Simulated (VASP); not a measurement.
# PbO in VASP: single point with PBE+D3(BJ)

Aim: the single point of PbO with PBE+D3(BJ).

Program: VASP 6.6.1. These are calculated values, not measurements. Logs are shortened: lines on timing, memory, paths and dates and some standing lists are left out, and cuts for length are marked.

**1. The cell of the first run**

The cell holds a slab with vacuum, 16 atoms: a = 4.034 Å, b = 6.419 Å, c = 26.806 Å, α = 90.00°, β = 90.00°, γ = 90.00°.

**2. Single point, PBE+D3(BJ)**

INCAR

```
SYSTEM = PbO
ALGO = Normal
DIPOL = 0.5 0.5 0.486
EDIFF = 1E-7
ENCUT = 520
GGA = PE
IDIPOL = 3
ISIF = 2
ISMEAR = 0
IVDW = 12
LASPH = .TRUE.
LCHARG = .TRUE.
LDIPOL = .TRUE.
LELF = .TRUE.
LREAL = Auto
LVACPOTAV = .TRUE.
LVHAR = .TRUE.
LWAVE = .FALSE.
NBANDS = 94
NELM = 60
PREC = Accurate
SIGMA = 0.05
```

KPOINTS

```
k-points
0
G
  7 4 1
  0 0 0
```

POSCAR

```
PbO
1.0
    4.0342385414      0.0000000000      0.0000000000
    0.0000000000      6.4191599925      0.0000000000
    0.0000000000      0.0000000000     26.8057848433
Pb O
8 8
Direct
    0.0000000000      0.0536306425      0.2797903529
    0.5000000000      0.5388279559      0.2826544385
    0.0000000000      0.4486030414      0.3968536199
    0.5000000000      0.9338003548      0.3997177055
    0.0000000000      0.8435754403      0.5139168870
    0.5000000000      0.3287727537      0.5167809726
    0.0000000000      0.2385478392      0.6309801540
    0.5000000000      0.7237451526      0.6338442397
    0.0000000000      0.3949723989      0.3104882124
    0.5000000000      0.5924585984      0.3690198460
    0.0000000000      0.7899447978      0.4275514795
    0.5000000000      0.9874309973      0.4860831130
    0.0000000000      0.1849171967      0.5446147466
    0.5000000000      0.3824033962      0.6031463801
    0.0000000000      0.5798895957      0.6616780136
    0.5000000000      0.7773757951      0.7202096471
```

Potentials or basis: VASP PAW PBE potentials, release 64 (Pb_d, O).

The run is started by

```console
> cat potpaw_PBE.64/Pb_d/POTCAR potpaw_PBE.64/O/POTCAR > POTCAR
> mpirun -np 1 vasp_std > vasp.out
```

OUTCAR:

```text
SYSTEM = PbO
   EDIFF = 1E-7
   ENCUT = 520
   GGA = PE
   ISIF = 2
   ISMEAR = 0
   IVDW = 12
   LASPH = .TRUE.
   LREAL = Auto
   NELM = 60
   PREC = Accurate
 IVDW          = 12

 ion  position               nearest neighbor table
   1  0.000  0.054  0.280-   9 2.34   2 3.71   2 3.71   4 3.87   4 3.87   2 3.87   2 3.87   3 4.03

   2  0.500  0.539  0.283-   9 2.34   9 2.34  10 2.34   3 3.71   3 3.71   1 3.71   1 3.71   1 3.87
                             1 3.87   4 4.03
   3  0.000  0.449  0.397-  10 2.34  10 2.34  11 2.34   9 2.34   2 3.71   2 3.71   4 3.71   4 3.71
                             4 3.87   4 3.87   6 3.87   6 3.87   1 4.03   5 4.03
   4  0.500  0.934  0.400-  10 2.34  11 2.34  11 2.34  12 2.34   3 3.71   3 3.71   5 3.71   5 3.71
                             1 3.87   1 3.87   3 3.87   3 3.87   2 4.03   6 4.03
   5  0.000  0.844  0.514-  13 2.34  12 2.34  12 2.34  11 2.34   6 3.71   6 3.71   4 3.71   4 3.71
                             6 3.87   6 3.87   8 3.87   8 3.87   7 4.03   3 4.03
   6  0.500  0.329  0.517-  12 2.34  13 2.34  13 2.34  14 2.34   7 3.71   7 3.71   5 3.71   5 3.71
                             5 3.87   5 3.87   3 3.87   3 3.87   8 4.03   4 4.03
   7  0.000  0.239  0.631-  13 2.34  14 2.34  14 2.34  15 2.34   6 3.71   6 3.71   8 3.71   8 3.71
                             8 3.87   8 3.87   5 4.03
   8  0.500  0.724  0.634-  16 2.34  15 2.34  15 2.34  14 2.34   7 3.71   7 3.71   7 3.87   7 3.87
                             5 3.87   5 3.87   6 4.03
   9  0.000  0.395  0.310-   1 2.34   2 2.34   2 2.34   3 2.34
  10  0.500  0.592  0.369-   4 2.34   3 2.34   3 2.34   2 2.34
  11  0.000  0.790  0.428-   3 2.34   4 2.34   4 2.34   5 2.34
  12  0.500  0.987  0.486-   6 2.34   5 2.34   5 2.34   4 2.34
  13  0.000  0.185  0.545-   7 2.34   5 2.34   6 2.34   6 2.34
  14  0.500  0.382  0.603-   7 2.34   7 2.34   8 2.34   6 2.34
  15  0.000  0.580  0.662-   8 2.34   8 2.34   7 2.34
  16  0.500  0.777  0.720-   8 2.34

  LATTYP: Found a simple orthorhombic cell.
 ALAT       =     4.0342385414
 B/A-ratio  =     1.5911701618
 C/A-ratio  =     6.6445711051

  Lattice vectors:

 A1 = (   4.0342385414,   0.0000000000,   0.0000000000)
 A2 = (   0.0000000000,   6.4191599925,   0.0000000000)
 A3 = (   0.0000000000,   0.0000000000,  26.8057848433)

Analysis of symmetry for initial positions (statically):
=====================================================================
 Subroutine PRICEL returns:
 Original cell was already a primitive cell.

 Routine SETGRP: Setting up the symmetry group for a
 simple orthorhombic supercell.

 Subroutine GETGRP returns: Found  2 space group operations
 (whereof  2 operations were pure point group operations)
 out of a pool of  8 trial point group operations.

The static configuration has the point symmetry C_1h.

Analysis of symmetry for dynamics (positions and initial velocities):
=====================================================================
 Subroutine PRICEL returns:
 Original cell was already a primitive cell.

 Routine SETGRP: Setting up the symmetry group for a
 simple orthorhombic supercell.

 Subroutine GETGRP returns: Found  2 space group operations
 (whereof  2 operations were pure point group operations)
 out of a pool of  8 trial point group operations.

The dynamic configuration has the point symmetry C_1h.

 Subroutine INISYM returns: Found  2 space group operations
 (whereof  2 operations are pure point group operations),
 and found     1 'primitive' translations

----------------------------------------------------------------------------------------

                                     Primitive cell

  volume of cell :     694.1739

  direct lattice vectors                    reciprocal lattice vectors
     4.034238541  0.000000000  0.000000000     0.247878253  0.000000000  0.000000000
     0.000000000  6.419159993  0.000000000     0.000000000  0.155783623  0.000000000
     0.000000000  0.000000000 26.805784843     0.000000000  0.000000000  0.037305380

  length of vectors
     4.034238541  6.419159993 26.805784843     0.247878253  0.155783623  0.037305380

  position of ions in fractional coordinates (direct lattice)
     0.000000000  0.053630643  0.279790353
     0.500000000  0.538827956  0.282654439
     0.000000000  0.448603041  0.396853620
     0.500000000  0.933800355  0.399717706
     0.000000000  0.843575440  0.513916887
     0.500000000  0.328772754  0.516780973
[... 8 lines left out ...]
     0.000000000  0.579889596  0.661678014
     0.500000000  0.777375795  0.720209647

  ion indices of the primitive-cell ions
   primitive index   ion index
[... 33 lines left out ...]
     0.035411179  0.038945906  0.037305380

  Shift w.r.t. Gamma in fractional coordinates (k-lattice)
     0.000000000  0.000000000  0.000000000

 Subroutine IBZKPT returns following result:
 ===========================================

 Found     12 irreducible k-points:

 Following reciprocal coordinates:
            Coordinates               Weight
  0.000000  0.000000  0.000000      1.000000
  0.142857  0.000000  0.000000      2.000000
  0.285714  0.000000  0.000000      2.000000
  0.428571  0.000000  0.000000      2.000000
  0.000000  0.250000  0.000000      2.000000
  0.142857  0.250000  0.000000      4.000000
  0.285714  0.250000  0.000000      4.000000
  0.428571  0.250000  0.000000      4.000000
  0.000000  0.500000  0.000000      1.000000
  0.142857  0.500000  0.000000      2.000000
  0.285714  0.500000  0.000000      2.000000
  0.428571  0.500000  0.000000      2.000000
   k-points           NKPTS =     12   k-points in BZ     NKDIM =     12   number of bands    NBANDS=     94
   number of dos      NEDOS =    301   number of ions     NIONS =     16
   total plane-waves  NPLWV = 288000
   dimension x,y,z NGX =    30 NGY =   48 NGZ =  200
   dimension x,y,z NGXF=    60 NGYF=   96 NGZF=  400
   ions per type =               8   8
   NGX,Y,Z   is equivalent  to a cutoff of  12.36, 12.43, 12.40 a.u.
   NGXF,Y,Z  is equivalent  to a cutoff of  24.73, 24.86, 24.81 a.u.
 SYSTEM =  PbO
   PREC   = accura    normal or accurate (medium, high low for compatibility)
   ISTART =      0    job   : 0-new  1-cont  2-samecut
   ICHARG =      2    charge: 1-file 2-atom 10-const
   ISPIN  =      1    spin polarized calculation?
   LNONCOLLINEAR =      F non collinear calculations
   LSORBIT =      F    spin-orbit coupling
   LASPH  =      T    aspherical Exc in radial PAW
   ENCUT  =  520.0 eV  38.22 Ry    6.18 a.u.   7.50 11.94 49.84*2*pi/ulx,y,z
   NELM   =     60;   NELMIN=  2; NELMDL= -5     # of ELM steps
   EDIFF  = 0.1E-06   stopping-criterion for ELM
   LREAL  =      T    real-space projection
   EDIFFG = 0.1E-05   stopping-criterion for IOM
   NSW    =      0    number of steps for IOM
   IBRION =     -1    ionic relax: 0-MD 1-quasi-New 2-CG
   NFREE  =      0    steps in history (QN), initial steepest desc. (CG)
   ISIF   =      2    stress and relaxation
   ISYM   =      2    0-nonsym 1-usesym 2-fastsym
   POTIM  = 0.5000    time-step for ionic-motion
   TEBEG  =    0.0;   TEEND  =   0.0 temperature during run
   PSTRESS=    0.0 pullay stress
   NELECT =     160.0000    total number of electrons
   NUPDOWN=      -1.0000    fix difference up-down
   EMIN   =  10.00;   EMAX   =-10.00  energy-range for DOS
   EFERMI =   0.00;   METHOD = LEGACY
   ISMEAR =     0;   SIGMA  =   0.05  broadening in eV -4-tet -1-fermi 0-gaus
   EFERMI_NEDOS =   21; number of points for ismear=-14 and -15
   IALGO  =     38    algorithm
   IMIX   =      4    mixing-type and parameters
     AMIX     =   0.40;   BMIX     =  1.00
     AMIX_MAG =   1.60;   BMIX_MAG =  1.00
  volume/ion in A,a.u.               =      43.39       292.78
  Fermi-wavevector in a.u.,A,eV,Ry     =   1.003750  1.896812 13.708050  1.007513
  Thomas-Fermi vector in A             =   2.136321
   LORBIT       =      0    0 simple, 1 ext, 2 COOP (PROOUT), +10 PAW based schemes
   GGA     = PE    functional components
   LHFCALC =     F    Hartree Fock is set to
   AEXX    =    0.0000 exact exchange contribution
   IVDW    =    12    specifies the selected vdW correction
   LEPSILON=     F    determine dielectric tensor
   LRPA    =     F    only Hartree local field effects (RPA)
 non-spin polarized calculation
 Gauss-broadening in eV      SIGMA  =   0.05
  energy-cutoff  :      520.00
  volume of cell :      694.17
 maximum number of plane-waves:     18788
 NGX is ok and might be reduce to    30
   NGX = 15   NGY = 23   NGZ = 99

 dipolmoment           0.000000      0.000000     -0.000941 electrons x Angstroem

 number of electron     159.9999995 magnetization

 dipolmoment           0.000000      0.000000      0.684928 electrons x Angstroem

 Free energy of the ion-electron system (eV)
  ---------------------------------------------------
  ext. energy  EPLUGINS =         0.00000000
  ---------------------------------------------------
  free energy    TOTEN  =       -78.86726174 eV

  energy without entropy =      -78.83129445  energy(sigma->0) =      -78.84927809

 E-fermi :  -0.5920     XC(G=0):  -5.1913

 val. band max:       -0.5957662817   @ k =   0.0000   0.5000   0.0000
 cond. band min:      -0.5914555097   @ k =   0.4286   0.0000   0.0000
 fundamental gap:      0.0043107720
 Fermi energy:        -0.5919864766

 k-point     1 :       0.0000    0.0000    0.0000
  band No.  band energies     occupation
      1     -19.8854      2.00000
      2     -19.4929      2.00000
      3     -19.2315      2.00000
      4     -18.9765      2.00000
      5     -18.6907      2.00000
      6     -18.3918      2.00000
[... 1129 lines left out ...]
     91       3.2877      0.00000
     92       3.6560      0.00000
 [bands above 92 left out]

------------------------ aborting loop because EDIFF is reached ----------------------------------------

 Edisp (eV)   -3.05108

 E8    (eV) :    -1.4328

  FORCE on cell =-STRESS in cart. coord.  units (eV):
  Direction    XX          YY          ZZ          XY          YZ          ZX
  --------------------------------------------------------------------------------------
  -------------------------------------------------------------------------------------
  Total      -2.93906    -2.98962    -3.41348     0.00000    -0.63178     0.00000
  in kB      -6.78345    -6.90014    -7.87844     0.00000    -1.45816     0.00000
  external pressure =       -7.19 kB  Pullay stress =        0.00 kB

 VOLUME and BASIS-vectors are now :
 -----------------------------------------------------------------------------
  energy-cutoff  :      520.00
  volume of cell :      694.17
      direct lattice vectors                 reciprocal lattice vectors
     4.034238541  0.000000000  0.000000000     0.247878253  0.000000000  0.000000000
     0.000000000  6.419159993  0.000000000     0.000000000  0.155783623  0.000000000
     0.000000000  0.000000000 26.805784843     0.000000000  0.000000000  0.037305380

 POSITION                                       TOTAL-FORCE (eV/Angst)
 -----------------------------------------------------------------------------------
      0.00000      0.34426      7.50000         0.000000      0.397387     -0.140746
      2.01712      3.45882      7.57677         0.000000      0.088021      0.269713
      0.00000      2.87965     10.63797         0.000000      0.019842      0.632817
      2.01712      5.99421     10.71475         0.000000      0.098117      0.202491
      0.00000      5.41505     13.77595         0.000000      0.030423      0.532547
      2.01712      2.11044     13.85272         0.000000      0.114312      0.415726
[... 8 lines left out ...]
      0.00000      3.72240     17.73680         0.000000      0.071969     -0.995447
      2.01712      4.99010     19.30578         0.000000     -0.116879     -1.470850
 -----------------------------------------------------------------------------------
    total drift:                                0.000000      0.009870     -0.008508

  FREE ENERGIE OF THE ION-ELECTRON SYSTEM (eV)
  ---------------------------------------------------
  free  energy   TOTEN  =       -81.9183444690 eV

  energy  without entropy=      -81.8823771849  energy(sigma->0) =      -81.90036083

 vacuum level on the upper side and lower side of the slab         7.548         2.762
```

It took 60 min on 1 thread of Intel Xeon 8259CL, shared host; peak memory 0.9 GiB.

What came out:

```yaml
Free_energy: -81.9183 eV
Largest_force: 2.192 eV/Å
Band_gap_on_the_k_mesh: zero (bands 80 and 81 overlap by 0.04 eV)
Dispersion_energy_per_atom: -0.191 eV
```

Forces in eV/Å, atoms in the order of the input:
```
Pb   0.000  0.397 -0.141
Pb   0.000  0.088  0.270
Pb   0.000  0.020  0.633
Pb   0.000  0.098  0.202
Pb   0.000  0.030  0.533
Pb   0.000  0.114  0.416
Pb   0.000  0.294  0.986
Pb   0.000 -0.230  2.180
O    0.000 -0.486 -0.126
O    0.000 -0.071 -0.541
O    0.000 -0.069 -0.406
O    0.000 -0.032 -0.393
O    0.000 -0.056 -0.581
O    0.000 -0.053 -0.565
O    0.000  0.072 -0.995
O    0.000 -0.117 -1.471
```

Levels at points of the mesh, in eV from the Fermi level:
| k point | band 77 | band 78 | band 79 | band 80 | band 81 | band 82 | band 83 | band 84 |
| --- | --- | --- | --- | --- | --- | --- | --- | --- |
| (0.00, 0.00, 0.00) | -0.52 | -0.49 | -0.19 | 0.00 | 0.14 | 0.30 | 1.81 | 2.25 |
| (0.00, 0.50, 0.00) | -0.69 | -0.13 | -0.03 | -0.02 | 0.00 | 0.90 | 1.71 | 1.91 |

Caveat: spin-orbit coupling is left out, which moves the levels of the heavy elements.
